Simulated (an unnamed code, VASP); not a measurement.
## PbO2 in VASP and in the unnamed code

```
CELL_PARAMETERS angstrom
4.95770 0.00000 0.00000
0.00000 4.95770 0.00000
0.00000 0.00000 3.38790
ATOMIC_POSITIONS crystal
Pb 0.00000 0.00000 0.00000
Pb 0.50000 0.50000 0.50000
O 0.30720 0.30720 0.00000
O 0.19280 0.80720 0.50000
O 0.69280 0.69280 0.00000
O 0.80720 0.19280 0.50000
```

Alike in both runs: task relaxation of cell and atoms; functional PBE; k mesh 7 × 7 × 9; occupations fermi-dirac, width 0.1 eV; no spin polarisation.

|  | VASP | unnamed code |
| --- | --- | --- |
| version | VASP 6.6.1 | unnamed code |
| potentials or method | VASP PAW PBE potentials, release 64 (Pb_d, O) | PAW plane waves |
| plane-wave cutoff (eV) | 600 | 420 |
| valence electrons in the cell | 52 | 52 |

|  | VASP | unnamed code | unnamed code less VASP |
| --- | --- | --- | --- |
| gap on the k mesh at the Fermi level, each at its own relaxed structure (eV) | none | none | - |
| relaxed volume (Å³/atom) | 14.84 | 14.83 | -0.018 |
| relaxed length of the cell vector where the two differ most in proportion (Å) | 3.451 | 3.447 | -0.0044 |

A gap of «none» marks a metal or a gap that the smearing closes.

Neither program's run includes spin-orbit coupling.

How long it took:

- unnamed code: 24 s of wall time on 2 threads of an Intel Xeon Platinum 8488C (Sapphire Rapids), started by `dft run input.yaml --threads 2 --pin off --max-ram 5632MiB --backend cpu --events-out ev --progress --plain --runs-dir out`.

Each time is that of a single run on a host shared with other jobs, which can slow it. The unnamed code's time covers its whole relaxation, of 8 steps. The unnamed code was a development build.
